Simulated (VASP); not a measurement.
Write the native input for VASP 6.6.1 that does the following.

* Task: single point
* Functional: PBE
* Potentials or basis: VASP PAW PBE potentials, release 64 (Mg_sv, F)
* Cutoff: 840 eV
* k mesh: 10 × 10 × 10
* Occupations: fermi-dirac, width 0.02 eV
* Spin: no spin polarisation
* Dipole correction: no
* Further INCAR settings: ALGO = Normal; EDIFF = 1e-06; NBANDS = 19

The structure of MgF2 lies in POSCAR:

```
MgF2
1.0
    0.0000000000      2.3946352630      2.3946352630
    2.3946352630      0.0000000000      2.3946352630
    2.3946352630      2.3946352630      0.0000000000
Mg F
1 2
Direct
    0.0000000000      0.0000000000      0.0000000000
    0.2500000000      0.2500000000      0.2500000000
    0.7500000000      0.7500000000      0.7500000000
```

This cell differs from its parent crystal: strain -2.7%.

The input as run:

INCAR

```
SYSTEM = MgF2
PREC = Accurate ; ENCUT = 840
EDIFF = 1E-6 ; ISMEAR = -1
SIGMA = 0.02 ; LREAL = .FALSE.
LASPH = .TRUE. ; NELM = 120
ALGO = Normal ; ISIF = 2
LWAVE = .FALSE. ; LCHARG = .FALSE.
GGA = PE ; NBANDS = 19
GGA_COMPAT = .FALSE.
```

KPOINTS

```
regular mesh
0
G
  10 10 10
  0 0 0
```

Potentials or basis: VASP PAW PBE potentials, release 64 (Mg_sv, F).

The run is started by

```bash
$ cat potpaw_PBE.64/Mg_sv/POTCAR potpaw_PBE.64/F/POTCAR > POTCAR
$ mpirun -np 1 vasp_std > vasp.out
```

Results of the run:

| Item | Value |
| --- | --- |
| Pressure | 17.8 GPa |
| Band gap on the k mesh | 7.08 eV (least direct gap 7.83 eV) |

Caveat: the cell differs from its parent crystal (strain -2.7%); the cell stands under pressure; the structure was generated, so it needn't be the stable form of MgF2.

Wall time 29 s on 1 thread of AMD EPYC 7R43 64-Core Processor (Zen 3) (shared host), peak memory 0.16 GiB.
